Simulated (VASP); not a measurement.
# Bi3S4 (P1) in VASP: single point with PBEsol

Aim: the single point of Bi3S4 with PBEsol.

All numbers are computed with VASP 6.6.1; they aren't measurements. Logs are shortened: lines on timing, memory, paths and dates and some standing lists are left out, and cuts for length are marked.

### 1 The cell of the first run

The typed cell holds 7 atoms: a = 4.157 Å, b = 4.085 Å, c = 12.840 Å, α = 82.43°, β = 96.09°, γ = 121.72°.

### 2 Single point, PBEsol

Input file POSCAR:

```
Bi3S4
1.0
    4.1547440000     -0.0406460000      0.1182020000
   -2.1125730000      3.4952590000     -0.0621060000
   -1.7119040000      1.1675650000     12.6720640000
Bi S
3 4
Direct
    0.0320060000      0.0176530000      0.0122950000
    0.3325600000      0.5625550000      0.2868010000
    0.5482080000      0.3827880000      0.7093200000
    0.1227910000      0.8494000000      0.4206560000
    0.8169750000      0.0604500000      0.6024030000
    0.3036850000      0.6934280000      0.8563500000
    0.7102430000      0.3359920000      0.1542500000
```

Input file INCAR.step1:

```
PREC     = Accurate       # precision mode
ENCUT    = 400            # plane-wave cutoff, eV
EDIFF    = 1E-6           # SCF threshold, eV
ISMEAR   = -1             # smearing method
SIGMA    = 0.1308         # smearing width, eV
LREAL    = F              # projectors in reciprocal space
LASPH    = T              # aspherical terms in the spheres
NELM     = 120            # most SCF steps
ALGO     = Normal         # electronic algorithm
ISIF     = 2              # what is computed and relaxed
LWAVE    = F              # write WAVECAR
LCHARG   = T              # write CHGCAR
GGA      = PS             # functional
NBANDS   = 44             # bands
GGA_COMPAT= F            
NEDOS    = 2001           # points of the DOS
LORBIT   = 11             # projections on sites
```

Input file KPOINTS.step1:

```
Automatic mesh
0
Gamma
  5 5 2
  0 0.5 0
```

Input file INCAR.step2:

```
PREC     = Accurate       # precision mode
ENCUT    = 400            # plane-wave cutoff, eV
EDIFF    = 1E-6           # SCF threshold, eV
ISMEAR   = -5             # smearing method
SIGMA    = 0.1308         # smearing width, eV
LREAL    = F              # projectors in reciprocal space
LASPH    = T              # aspherical terms in the spheres
NELM     = 120            # most SCF steps
ALGO     = Normal         # electronic algorithm
ISIF     = 2              # what is computed and relaxed
LWAVE    = F              # write WAVECAR
LCHARG   = F              # write CHGCAR
GGA      = PS             # functional
LORBIT   = 11             # projections on sites
NEDOS    = 2001           # points of the DOS
ICHARG   = 11             # starting density
GGA_COMPAT= F
```

Input file KPOINTS.step2:

```
regular mesh
0
Gamma
  8 8 3
```

Potentials or basis: VASP PAW PBE potentials, release 64 (Bi_d, S).

The run is started by

```sh
$ cat potpaw_PBE.64/Bi_d/POTCAR potpaw_PBE.64/S/POTCAR > POTCAR
$ cp INCAR.step1 INCAR
$ cp KPOINTS.step1 KPOINTS
$ mpirun -np 1 vasp_std > vasp.out
$ cp INCAR.step2 INCAR
$ cp KPOINTS.step2 KPOINTS
$ mpirun -np 1 vasp_std > vasp.out
```

OUTCAR:

```text
PREC = Accurate
   ENCUT = 400
   EDIFF = 1E-6
   ISMEAR = -5
   LREAL = F
   LASPH = T
   NELM = 120
   ISIF = 2
   GGA = PS
   LORBIT = 11
   ICHARG = 11

 ion  position               nearest neighbor table
   1  0.032  0.018  0.012-   7 2.85   7 2.94   6 2.94   7 3.13   6 3.13   6 3.18
   2  0.333  0.563  0.287-   4 2.65   7 2.72   4 2.92   7 2.95   7 3.05   4 3.23
   3  0.548  0.383  0.709-   5 2.62   5 2.69   5 2.87   6 2.92   6 2.93   6 3.20
   4  0.123  0.849  0.421-   2 2.65   2 2.92   2 3.23
   5  0.817  0.060  0.602-   3 2.62   3 2.69   3 2.87
   6  0.304  0.693  0.856-   3 2.92   3 2.93   1 2.94   1 3.13   1 3.18   3 3.20
   7  0.710  0.336  0.154-   2 2.72   1 2.85   1 2.94   2 2.95   2 3.05   1 3.13

  LATTYP: Found a triclinic cell.
 ALAT       =     4.0845632952
 B/A-ratio  =     0.9825952100
 C/A-ratio  =     3.1436328081
 COS(alpha) =     0.0242233384
 COS(beta)  =     0.1317599576
 COS(gamma) =     0.4731845691

  Lattice vectors:

 A1 = (   2.1125730000,  -3.4952590000,   0.0621060000)
 A2 = (  -2.0421710000,  -3.4546130000,  -0.0560960000)
 A3 = (   1.7119040000,  -1.1675650000, -12.6720640000)

Analysis of symmetry for initial positions (statically):
=====================================================================
 Subroutine PRICEL returns:
 Original cell was already a primitive cell.

 Routine SETGRP: Setting up the symmetry group for a
 triclinic supercell.

 Subroutine GETGRP returns: Found  1 space group operations
 (whereof  1 operations were pure point group operations)
 out of a pool of  2 trial point group operations.

The static configuration has the point symmetry C_1 .

Analysis of symmetry for dynamics (positions and initial velocities):
=====================================================================
 Subroutine PRICEL returns:
 Original cell was already a primitive cell.

 Routine SETGRP: Setting up the symmetry group for a
 triclinic supercell.

 Subroutine GETGRP returns: Found  1 space group operations
 (whereof  1 operations were pure point group operations)
 out of a pool of  2 trial point group operations.

The dynamic configuration has the point symmetry C_1 .

 Subroutine INISYM returns: Found  1 space group operations
 (whereof  1 operations are pure point group operations),
 and found     1 'primitive' translations

----------------------------------------------------------------------------------------

                                     Primitive cell

  volume of cell :     183.6471

  direct lattice vectors                    reciprocal lattice vectors
     4.154744000 -0.040646000  0.118202000     0.241575639  0.146351257  0.019150763
    -2.112573000  3.495259000 -0.062106000     0.003556154  0.287788593 -0.026035545
    -1.711904000  1.167565000 12.672064000    -0.002235931  0.000045327  0.078607508

  length of vectors
     4.156623812  4.084563295 12.840367181     0.283097565  0.288985761  0.078639315

  position of ions in fractional coordinates (direct lattice)
     0.032006000  0.017653000  0.012295000
     0.332560000  0.562555000  0.286801000
     0.548208000  0.382788000  0.709320000
     0.122791000  0.849400000  0.420656000
     0.816975000  0.060450000  0.602403000
     0.303685000  0.693428000  0.856350000
     0.710243000  0.335992000  0.154250000

  ion indices of the primitive-cell ions
   primitive index   ion index
                 1           1
                 2           2
                 3           3
                 4           4
                 5           5
                 6           6
                 7           7

----------------------------------------------------------------------------------------

 KPOINTS: regular mesh

Automatic generation of k-mesh.
 Grid dimensions read from file:
 generate k-points for:    8    8    3

 Generating k-lattice:

  Cartesian coordinates                     Fractional coordinates (reciprocal lattice)
     0.030196955  0.018293907  0.002393845     0.125000000 -0.000000000 -0.000000000
     0.000444519  0.035973574 -0.003254443     0.000000000  0.125000000 -0.000000000
    -0.000745310  0.000015109  0.026202503    -0.000000000  0.000000000  0.333333333

  Length of vectors
     0.035387196  0.036123220  0.026213105

  Shift w.r.t. Gamma in fractional coordinates (k-lattice)
     0.000000000  0.000000000  0.000000000

 TETIRR: Found    576 inequivalent tetrahedra from     1152

 Subroutine IBZKPT returns following result:
 ===========================================

 Found     98 irreducible k-points:

 Following reciprocal coordinates:
            Coordinates               Weight
  0.000000  0.000000  0.000000      1.000000
  0.125000 -0.000000  0.000000      2.000000
  0.250000 -0.000000  0.000000      2.000000
  0.375000 -0.000000 -0.000000      2.000000
  0.500000 -0.000000  0.000000      1.000000
 -0.000000  0.125000 -0.000000      2.000000
[... 16 lines left out ...]
  0.125000  0.375000 -0.000000      2.000000
  0.250000  0.375000  0.000000      2.000000
 [... further k-points ...]
   k-points           NKPTS =     98   k-points in BZ     NKDIM =     98   number of bands    NBANDS=     41
   number of dos      NEDOS =   2001   number of ions     NIONS =      7
   total plane-waves  NPLWV =  65856
   dimension x,y,z NGX =    28 NGY =   28 NGZ =   84
   dimension x,y,z NGXF=    56 NGYF=   56 NGZF=  168
   ions per type =               3   4
   NGX,Y,Z   is equivalent  to a cutoff of  11.20, 11.40, 10.88 a.u.
   NGXF,Y,Z  is equivalent  to a cutoff of  22.40, 22.79, 21.75 a.u.
 SYSTEM =  unknown system
   PREC   = accura    normal or accurate (medium, high low for compatibility)
   ISTART =      0    job   : 0-new  1-cont  2-samecut
   ICHARG =     11    charge: 1-file 2-atom 10-const
   ISPIN  =      1    spin polarized calculation?
   LNONCOLLINEAR =      F non collinear calculations
   LSORBIT =      F    spin-orbit coupling
   LASPH  =      T    aspherical Exc in radial PAW
   ENCUT  =  400.0 eV  29.40 Ry    5.42 a.u.   6.78  6.66 20.94*2*pi/ulx,y,z
   NELM   =    120;   NELMIN=  2; NELMDL=  0     # of ELM steps
   EDIFF  = 0.1E-05   stopping-criterion for ELM
   LREAL  =      F    real-space projection
   EDIFFG = 0.1E-04   stopping-criterion for IOM
   NSW    =      0    number of steps for IOM
   IBRION =     -1    ionic relax: 0-MD 1-quasi-New 2-CG
   NFREE  =      0    steps in history (QN), initial steepest desc. (CG)
   ISIF   =      2    stress and relaxation
   ISYM   =      2    0-nonsym 1-usesym 2-fastsym
   POTIM  = 0.5000    time-step for ionic-motion
   TEBEG  =    0.0;   TEEND  =   0.0 temperature during run
   PSTRESS=    0.0 pullay stress
   NELECT =      69.0000    total number of electrons
   NUPDOWN=      -1.0000    fix difference up-down
   EMIN   =  10.00;   EMAX   =-10.00  energy-range for DOS
   EFERMI =   0.00;   METHOD = LEGACY
   ISMEAR =    -5;   SIGMA  =   0.13  broadening in eV -4-tet -1-fermi 0-gaus
   EFERMI_NEDOS =   21; number of points for ismear=-14 and -15
   IALGO  =     38    algorithm
   IMIX   =      4    mixing-type and parameters
     AMIX     =   0.40;   BMIX     =  1.00
     AMIX_MAG =   1.60;   BMIX_MAG =  1.00
  volume/ion in A,a.u.               =      26.24       177.04
  Fermi-wavevector in a.u.,A,eV,Ry     =   1.181308  2.232349 18.986779  1.395489
  Thomas-Fermi vector in A             =   2.317584
   LORBIT       =     11    0 simple, 1 ext, 2 COOP (PROOUT), +10 PAW based schemes
   GGA     = PS    functional components
   LHFCALC =     F    Hartree Fock is set to
   AEXX    =    0.0000 exact exchange contribution
   IVDW    =     0    specifies the selected vdW correction
   LEPSILON=     F    determine dielectric tensor
   LRPA    =     F    only Hartree local field effects (RPA)
 non-spin polarized calculation
 Fermi weights with tetrahedron method with Bloechl corrections
  energy-cutoff  :      400.00
  volume of cell :      183.65
 maximum number of plane-waves:      3373

 number of electron      69.0000012 magnetization

 Free energy of the ion-electron system (eV)
  ---------------------------------------------------
  ext. energy  EPLUGINS =         0.00000000
  ---------------------------------------------------
  free energy    TOTEN  =       -31.53472872 eV

  energy without entropy =      -31.53472872  energy(sigma->0) =      -31.53472872

 E-fermi :   6.1564     XC(G=0):  -9.8272

 val. band max:        6.1816059592   @ k =  -0.3750  -0.1250   0.3333
 cond. band min:       6.1507629916   @ k =   0.3750   0.2500  -0.0000
 fundamental gap:     -0.0308429676
 Fermi energy:         6.1563836111

 k-point     1 :       0.0000    0.0000    0.0000
  band No.  band energies     occupation
      1     -17.7023      2.00000
      2     -17.6888      2.00000
      3     -17.6761      2.00000
      4     -17.6622      2.00000
      5     -17.6518      2.00000
      6     -17.4187      2.00000
[... 33 lines left out ...]
     40       7.8836      0.00000
     41       8.2468      0.00000

 k-point     2 :       0.1250   -0.0000    0.0000
  band No.  band energies     occupation
      1     -17.7024      2.00000
      2     -17.6890      2.00000
      3     -17.6733      2.00000
      4     -17.6602      2.00000
      5     -17.6535      2.00000
      6     -17.4195      2.00000
[... 33 lines left out ...]
     40       7.9945      0.00000
     41       8.4507      0.00000

 k-point     3 :       0.2500   -0.0000    0.0000
  band No.  band energies     occupation
      1     -17.7036      2.00000
      2     -17.6894      2.00000
      3     -17.6712      2.00000
      4     -17.6549      2.00000
      5     -17.6524      2.00000
      6     -17.4274      2.00000
[... 33 lines left out ...]
     40       8.3873      0.00000
     41       8.6748      0.00000

 k-point     4 :       0.3750   -0.0000   -0.0000
  band No.  band energies     occupation
      1     -17.7057      2.00000
      2     -17.6901      2.00000
      3     -17.6747      2.00000
      4     -17.6522      2.00000
      5     -17.6421      2.00000
      6     -17.4364      2.00000
[... 825 lines left out ...]
     40       8.4719      0.00000
     41       8.9998      0.00000

 k-point    23 :       0.1250    0.3750   -0.0000
  band No.  band energies     occupation
      1     -17.7053      2.00000
      2     -17.6850      2.00000
      3     -17.6741      2.00000
      4     -17.6619      2.00000
      5     -17.6345      2.00000
      6     -17.4403      2.00000
[... 33 lines left out ...]
     40       8.8110      0.00000
     41       9.2423      0.00000

 k-point    24 :       0.2500    0.3750    0.0000
  band No.  band energies     occupation
      1     -17.7028      2.00000
      2     -17.6840      2.00000
      3     -17.6730      2.00000
      4     -17.6588      2.00000
      5     -17.6411      2.00000
      6     -17.4346      2.00000
[... 33 lines left out ...]
     40       9.0240      0.00000
     41       9.3056      0.00000

 [... further k-points ...]

------------------------ aborting loop because EDIFF is reached ----------------------------------------

  FORCE on cell =-STRESS in cart. coord.  units (eV):
  Direction    XX          YY          ZZ          XY          YZ          ZX
  --------------------------------------------------------------------------------------
  -------------------------------------------------------------------------------------
  Total       -3.4272275     -2.9669084     -3.1785304     -0.6396213     -0.1785559     -0.9054207
  in kB      -29.8998841    -25.8839596    -27.7301960     -5.5801964     -1.5577604     -7.8990888
  external PRESSURE =     -27.8380133 kB  Pullay stress =       0.0000000 kB

 VOLUME and BASIS-vectors are now :
 -----------------------------------------------------------------------------
  energy-cutoff  :      400.00
  volume of cell :      183.65
      direct lattice vectors                 reciprocal lattice vectors
     4.154744000 -0.040646000  0.118202000     0.241575639  0.146351257  0.019150763
    -2.112573000  3.495259000 -0.062106000     0.003556154  0.287788593 -0.026035545
    -1.711904000  1.167565000 12.672064000    -0.002235931  0.000045327  0.078607508

 POSITION                                       TOTAL-FORCE (eV/Angst)
 -----------------------------------------------------------------------------------
      0.07464      0.07476      0.15849        -0.173485      0.093160     -0.813414
     -0.29771      2.28762      3.63873         0.421029      0.012279      1.894230
      0.25471      2.14384      9.02957        -0.191501     -0.232856      0.282848
     -2.00438      3.45503      5.29234        -0.351457      0.272928     -1.279757
      2.23536      0.88143      7.72650         0.485048      0.548910     -0.249127
     -1.66917      3.41121     10.84455        -0.479324     -0.191079      0.932696
      1.97701      1.32561      2.01775         0.289690     -0.503342     -0.767476
 -----------------------------------------------------------------------------------
    total drift:                               -0.000372      0.001213     -0.004250

  FREE ENERGIE OF THE ION-ELECTRON SYSTEM (eV)
  ---------------------------------------------------
  free  energy   TOTEN  =       -31.5347287242 eV

  energy  without entropy=      -31.5347287242  energy(sigma->0) =      -31.53472872

 total charge

# of ion       s       p       d       tot
------------------------------------------
    1        1.601   1.015   9.939  12.555
    2        1.597   1.065   9.960  12.623
    3        1.609   1.053   9.972  12.634
    4        1.376   2.212   0.000   3.588
    5        1.374   2.256   0.000   3.630
    6        1.371   2.243   0.000   3.614
    7        1.381   2.258   0.000   3.639
--------------------------------------------------
tot         10.308  12.102  29.872  52.282
```

Wall time 14 min (1 thread of Oxide Virtual Turin-like, shared host); peak memory 0.46 GiB.

Results:

* Valence electrons inside the program's atomic spheres: Bi 12.55, 12.62, 12.63; S 3.59, 3.63, 3.61, 3.64

Caveat: the PAW data sets were made with another functional, which shifts forces and pressure a little; spin-orbit coupling is left out, which moves the levels of the heavy elements; an odd number of electrons without spin polarisation forces a metal; a magnetic or distorted state may lie lower.
